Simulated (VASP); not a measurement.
A run of VASP 6.6.1 is set up as follows.

File INCAR:

```
PREC = Accurate ; ENCUT = 600
EDIFF = 1E-7 ; ISMEAR = 0
SIGMA = 0.1 ; LREAL = F
LASPH = T ; NELM = 200
ALGO = Normal ; ISIF = 3
LWAVE = F ; LCHARG = F
GGA = PE ; IBRION = 2
NSW = 100 ; EDIFFG = -0.01
GGA_COMPAT = F ; NELMIN = 4
LMAXMIX = 6
```

KPOINTS

```
regular mesh
0
Gamma
  18 18 18
```

File POSCAR:

```
ErO
1.0
    0.0000000000      2.5984465224      2.5984465224
    2.5984465224      0.0000000000      2.5984465224
    2.5984465224      2.5984465224      0.0000000000
Er O
1 1
Direct
    0.2500000000      0.2500000000      0.2500000000
    0.0000000000      0.0000000000      0.0000000000
```

Potentials or basis: VASP PAW PBE potentials, release 64 (Er_3, O), 4f in core.

Command:

```bash
$ cat potpaw_PBE.64/Er_3/POTCAR potpaw_PBE.64/O/POTCAR > POTCAR
$ mpirun -np 1 vasp_std > vasp.out
```

Estimate the space group after relaxing (to 0.1 Å).

F-43m (No. 216).

Estimate the relaxed cell.

a = 3.692 Å, b = 3.692 Å, c = 3.692 Å, α = 60.00°, β = 60.00°, γ = 60.00°.

What does it give for the band gap on the k mesh?

Zero (an odd number of electrons rules out a gap without spin polarisation).

Final structure:
```
CELL_PARAMETERS angstrom
0.00000 2.61048 2.61048
2.61048 0.00000 2.61048
2.61048 2.61048 0.00000
ATOMIC_POSITIONS crystal
Er 0.25000 0.25000 0.25000
O 0.00000 0.00000 0.00000
```

Caveat: spin-orbit coupling is left out, which moves the levels of the heavy elements; the 4f electrons are frozen in the core, so they carry no moment and show no levels; an odd number of electrons without spin polarisation forces a metal; a magnetic or distorted state may lie lower; the run has no spin polarisation. With open d or f shells a metallic result of PBE can be an artefact of self-interaction; +U or a hybrid may open a gap.

Timing: the PBE cell relaxation behind this (2 atoms in its input) needed 1.9 min on one MPI rank of Intel Xeon 6975P-C (Granite Rapids). The host was shared with other jobs, which can slow a run.
